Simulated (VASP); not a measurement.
As:

```
As
1.0
     0.00000    2.91252    2.91252
     2.91252    0.00000    2.91252
     2.91252    2.91252    0.00000
As
2
Direct
  0.12500 0.12500 0.12500
  0.87500 0.87500 0.87500
```

This isn't the form of As at room conditions, which is rhombohedral.

- Program: VASP 6.6.1
- Task: relaxation of cell and atoms
- Functional: LDA
- Potentials or basis: VASP PAW LDA potentials, release 64 (As)
- Cutoff: 500 eV
- k mesh: 9 × 9 × 9
- Occupations: fermi-dirac, width 0.1 eV
- Spin: no spin polarisation

At the start: pressure 4.7 GPa; volume 24.71 Å³/atom.

Question: How do energy, volume and symmetry change on relaxing?

Answer: Over 3 steps the energy falls by 27.7 meV/atom and the volume is 26.68 Å³/atom (+8.0 %); space group Fd-3m (No. 227, to 0.1 Å) before and after.

The path:
```tsv
step	energy change (eV)	largest force (eV/Å)	pressure (GPa)	volume (Å³)
1	0.0000	0.0000	4.75	49.41
2	-0.0489	0.0000	-1.38	54.84
3	-0.0553	0.0000	0.01	53.36
```

Final structure:
```xyz
2
Lattice="0.0000 2.9882 2.9882 2.9882 0.0000 2.9882 2.9882 2.9882 0.0000" Properties=species:S:1:pos:R:3 pbc="T T T"
As    0.7470    0.7470    0.7470
As    5.2293    5.2293    5.2293
```

The LDA cell relaxation behind this (2 atoms in its input) took 27 s on one MPI rank of Intel Xeon 8481C. The command was `mpirun -np 1 vasp_std > vasp.out`. The host was shared with other jobs, which can slow a run.
